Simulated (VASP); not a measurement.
# LiPr3N2 (P-3m1) in VASP: relaxation of cell and atoms with PBE

Aim: the relaxation of cell and atoms of LiPr3N2 with PBE.

All numbers are computed with VASP 6.6.1; they aren't measurements. Logs are shortened: lines on timing, memory, paths and dates and some standing lists are left out, and cuts for length are marked.

### 1 The cell of the first run

Symmetry: P-3m1, No. 164, trigonal system. The conventional cell has a = 3.665 Å, b = 3.665 Å, c = 12.097 Å, α = 90.00°, β = 90.00°, γ = 120.00°. Li (site symmetry -3m) has 6 Li at 3.66 Å and 6 Pr at 3.82 Å and 6 N at 4.92 Å within 5.0 Å. Pr (site symmetry 3m) has 3 N at 2.47 Å within 3.3 Å. Pr (site symmetry -3m) has 6 N at 2.66 Å and 12 Pr at 3.57 to 3.66 Å within 3.7 Å. N (site symmetry 3m) has 6 Pr at 2.47 to 2.66 Å within 3.3 Å.

### 2 Relaxation of cell and atoms, PBE

File INCAR:

```
SYSTEM = LiPr3N2
PREC     = Accurate       ! precision mode
ENCUT    = 750            ! plane-wave cutoff, eV
EDIFF    = 1E-7           ! SCF threshold, eV
ISMEAR   = 0              ! smearing method
SIGMA    = 0.1            ! smearing width, eV
LREAL    = .False.        ! projectors in reciprocal space
LASPH    = .True.         ! aspherical terms in the spheres
NELM     = 200            ! most SCF steps
ALGO     = Normal         ! electronic algorithm
ISIF     = 3              ! what is computed and relaxed
LWAVE    = .False.        ! write WAVECAR
LCHARG   = .False.        ! write CHGCAR
GGA      = PE             ! functional
IBRION   = 2              ! ionic algorithm
NSW      = 80             ! ionic steps
EDIFFG   = -0.001         ! ionic threshold
GGA_COMPAT= .False.      
NELMIN   = 4            
LMAXMIX  = 6              ! l up to which the mixer works
```

File KPOINTS:

```
regular mesh
0
Gamma
  12 12 4
  0 0 0
```

File POSCAR:

```
LiPr3N2
1.0
    3.6647409149      0.0000000000      0.0000000000
   -1.8323704574      3.1737587306      0.0000000000
    0.0000000000      0.0000000000     12.0974626022
Li Pr N
1 3 2
Direct
    0.0000000000      0.0000000000      0.0000000000
    0.3333333333      0.6666666667      0.2624275591
    0.6666666667      0.3333333333      0.7375724409
    0.0000000000      0.0000000000      0.5000000000
    0.3333333333      0.6666666667      0.6329563057
    0.6666666667      0.3333333333      0.3670436943
```

Potentials or basis: VASP PAW PBE potentials, release 64 (Li_sv, Pr_3, N), 4f in core.

On the command line:

```console
$ cat potpaw_PBE.64/Li_sv/POTCAR potpaw_PBE.64/Pr_3/POTCAR potpaw_PBE.64/N/POTCAR > POTCAR
$ mpirun -np 1 vasp_std > vasp.out
```

OUTCAR:

```text
SYSTEM = LiPr3N2
   PREC = Accurate
   ENCUT = 750
   EDIFF = 1E-7
   ISMEAR = 0
   LREAL = .False.
   LASPH = .True.
   NELM = 200
   ISIF = 3
   GGA = PE
   IBRION = 2
   NSW = 80
   EDIFFG = -0.001
   NELMIN = 4

 ion  position               nearest neighbor table
   1  0.000  0.000  0.000-
   2  0.333  0.667  0.262-   6 2.47   6 2.47   6 2.47   4 3.57   4 3.57   4 3.57
   3  0.667  0.333  0.738-   5 2.47   5 2.47   5 2.47   4 3.57   4 3.57   4 3.57
   4  0.000  0.000  0.500-   5 2.66   6 2.66   5 2.66   6 2.66   6 2.66   5 2.66   2 3.57   3 3.57
                             2 3.57   3 3.57   2 3.57   3 3.57
   5  0.333  0.667  0.633-   3 2.47   3 2.47   3 2.47   4 2.66   4 2.66   4 2.66
   6  0.667  0.333  0.367-   2 2.47   2 2.47   2 2.47   4 2.66   4 2.66   4 2.66

  LATTYP: Found a hexagonal cell.
 ALAT       =     3.6647409149
 C/A-ratio  =     3.3010417061

  Lattice vectors:

 A1 = (   3.6647409149,   0.0000000000,   0.0000000000)
 A2 = (  -1.8323704574,   3.1737587306,   0.0000000000)
 A3 = (   0.0000000000,   0.0000000000,  12.0974626022)

Analysis of symmetry for initial positions (statically):
=====================================================================
 Subroutine PRICEL returns:
 Original cell was already a primitive cell.

 Routine SETGRP: Setting up the symmetry group for a
 hexagonal supercell.

 Subroutine GETGRP returns: Found 12 space group operations
 (whereof 12 operations were pure point group operations)
 out of a pool of 24 trial point group operations.

The static configuration has the point symmetry D_3d.

Analysis of symmetry for dynamics (positions and initial velocities):
=====================================================================
 Subroutine PRICEL returns:
 Original cell was already a primitive cell.

 Routine SETGRP: Setting up the symmetry group for a
 hexagonal supercell.

 Subroutine GETGRP returns: Found 12 space group operations
 (whereof 12 operations were pure point group operations)
 out of a pool of 24 trial point group operations.

The dynamic configuration has the point symmetry D_3d.

 Subroutine INISYM returns: Found 12 space group operations
 (whereof 12 operations are pure point group operations),
 and found     1 'primitive' translations

----------------------------------------------------------------------------------------

                                     Primitive cell

  volume of cell :     140.7056
[... 120 lines left out ...]
  Thomas-Fermi vector in A             =   2.264465
   LORBIT       =      0    0 simple, 1 ext, 2 COOP (PROOUT), +10 PAW based schemes
   GGA     = PE    functional components
   LHFCALC =     F    Hartree Fock is set to
   AEXX    =    0.0000 exact exchange contribution
   IVDW    =     0    specifies the selected vdW correction
   LEPSILON=     F    determine dielectric tensor
   LRPA    =     F    only Hartree local field effects (RPA)
 conjugate gradient relaxation of ions
 non-spin polarized calculation
 Gauss-broadening in eV      SIGMA  =   0.10
  energy-cutoff  :      750.00
  volume of cell :      140.71
 maximum number of plane-waves:      6582
 NGX is ok and might be reduce to    36
   NGX = 17   NGY = 17   NGZ = 55

--------------------------------------- Ionic step        1  -------------------------------------------

 number of electron      46.0000000 magnetization

 Free energy of the ion-electron system (eV)
  ---------------------------------------------------
  ext. energy  EPLUGINS =         0.00000000
  ---------------------------------------------------
  free energy    TOTEN  =       -37.73345629 eV

  energy without entropy =      -37.71118659  energy(sigma->0) =      -37.72232144

------------------------ aborting loop because EDIFF is reached ----------------------------------------

  FORCE on cell =-STRESS in cart. coord.  units (eV):
  Direction    XX          YY          ZZ          XY          YZ          ZX
  --------------------------------------------------------------------------------------
  -------------------------------------------------------------------------------------
  Total       -0.0895833     -0.0895833     -0.0391630     -0.0000000     -0.0000000     -0.0000000
  in kB       -1.0200609     -1.0200609     -0.4459383     -0.0000000     -0.0000000     -0.0000000
  external PRESSURE =      -0.8286867 kB  Pullay stress =       0.0000000 kB
[... 101 lines left out ...]
  FREE ENERGIE OF THE ION-ELECTRON SYSTEM (eV)
  ---------------------------------------------------
  free  energy   TOTEN  =       -37.7335089143 eV

  energy  without entropy=      -37.7112870036  energy(sigma->0) =      -37.72239796

[... ionic steps 4 to 14 ...]

--------------------------------------- Ionic step       15  -------------------------------------------

 number of electron      46.0000000 magnetization

------------------------ aborting loop because EDIFF is reached ----------------------------------------
[... 75 lines left out ...]
--------------------------------------- Ionic step       17  -------------------------------------------

 number of electron      46.0000000 magnetization

 Free energy of the ion-electron system (eV)
  ---------------------------------------------------
  ext. energy  EPLUGINS =         0.00000000
  ---------------------------------------------------
  free energy    TOTEN  =       -37.73352287 eV

  energy without entropy =      -37.71128163  energy(sigma->0) =      -37.72240225

 E-fermi :   3.4652     XC(G=0):  -9.3491

 val. band max:        3.4588481562   @ k =  -0.0833   0.2500   0.2500
 cond. band min:       3.4716266556   @ k =   0.1667   0.0833   0.5000
 fundamental gap:      0.0127784994
 Fermi energy:         3.4651903429

 k-point     1 :       0.0000    0.0000    0.0000
  band No.  band energies     occupation
      1     -43.3844      2.00000
      2     -33.0075      2.00000
      3     -32.9965      2.00000
      4     -32.3948      2.00000
      5     -15.8476      2.00000
      6     -15.3478      2.00000
[... 709 lines left out ...]
     26       4.7526      0.00000
     27       5.3278      0.00000

 [... further k-points ...]

------------------------ aborting loop because EDIFF is reached ----------------------------------------

  FORCE on cell =-STRESS in cart. coord.  units (eV):
  Direction    XX          YY          ZZ          XY          YZ          ZX
  --------------------------------------------------------------------------------------
  -------------------------------------------------------------------------------------
  Total        0.0039127      0.0039127     -0.0023540      0.0000000     -0.0000000      0.0000000
  in kB        0.0446130      0.0446130     -0.0268401      0.0000000     -0.0000000      0.0000000
  external PRESSURE =       0.0207953 kB  Pullay stress =       0.0000000 kB
[... 21 lines left out ...]
  FREE ENERGIE OF THE ION-ELECTRON SYSTEM (eV)
  ---------------------------------------------------
  free  energy   TOTEN  =       -37.7335228700 eV

  energy  without entropy=      -37.7112816315  energy(sigma->0) =      -37.72240225

 reached required accuracy - stopping structural energy minimisation
```

It took 52 min on 1 thread of Intel Xeon Platinum 8175M at 2.50GHz (Skylake/Cascade Lake), shared host; peak memory 0.68 GiB.

Results:

```yaml
Free_energy: -37.7335 eV
Relaxed_volume: 23.42 Å³/atom
Relaxed_cell: a = 3.663 Å, b = 3.663 Å, c = 12.095 Å, α = 90.00°, β = 90.00°, γ = 120.00°
Space_group_after_relaxing_to_0.1_Å: P-3m1 (No. 164)
Energy_gained_by_relaxing: 0.0 meV/atom
Ionic_steps: 17
Pressure_after_relaxing: 0.0 GPa
Band_gap_on_the_k_mesh: zero (bands 23 and 24 overlap by 0.64 eV)
```

Final structure:
```cif
data_structure
_symmetry_space_group_name_H-M 'P 1'
_symmetry_Int_Tables_number 1
_cell_length_a 3.6626
_cell_length_b 3.6626
_cell_length_c 12.0953
_cell_angle_alpha 90.000
_cell_angle_beta 90.000
_cell_angle_gamma 120.000
_cell_volume 140.52
loop_
_atom_site_label
_atom_site_type_symbol
_atom_site_fract_x
_atom_site_fract_y
_atom_site_fract_z
_atom_site_occupancy
Li1 Li 0.00000 0.00000 0.00000 1
Pr1 Pr 0.33333 0.66667 0.26235 1
Pr2 Pr 0.66667 0.33333 0.73765 1
Pr3 Pr 0.00000 0.00000 0.50000 1
N1 N 0.33333 0.66667 0.63312 1
N2 N 0.66667 0.33333 0.36688 1
```

Levels at points of the mesh, in eV from the Fermi level:
```tsv
k point	band 19	band 20	band 21	band 22	band 23	band 24	band 25	band 26	band 27
(0.00, 0.00, 0.00)	-3.47	-2.85	-2.85	-2.42	-0.77	0.66	1.41	1.41	1.59
(0.50, 0.00, 0.00)	-3.23	-2.46	-2.39	-1.33	0.10	0.17	0.66	1.00	1.96
(0.00, 0.00, 0.50)	-3.49	-2.85	-2.85	-2.25	-1.10	1.05	1.41	1.41	1.56
(0.50, 0.00, 0.50)	-3.22	-2.46	-2.38	-1.31	0.06	0.10	0.66	1.00	2.20
```

Caveat: spin-orbit coupling is left out, which moves the levels of the heavy elements; the 4f electrons are frozen in the core, so they carry no moment and show no levels; the run has no spin polarisation.
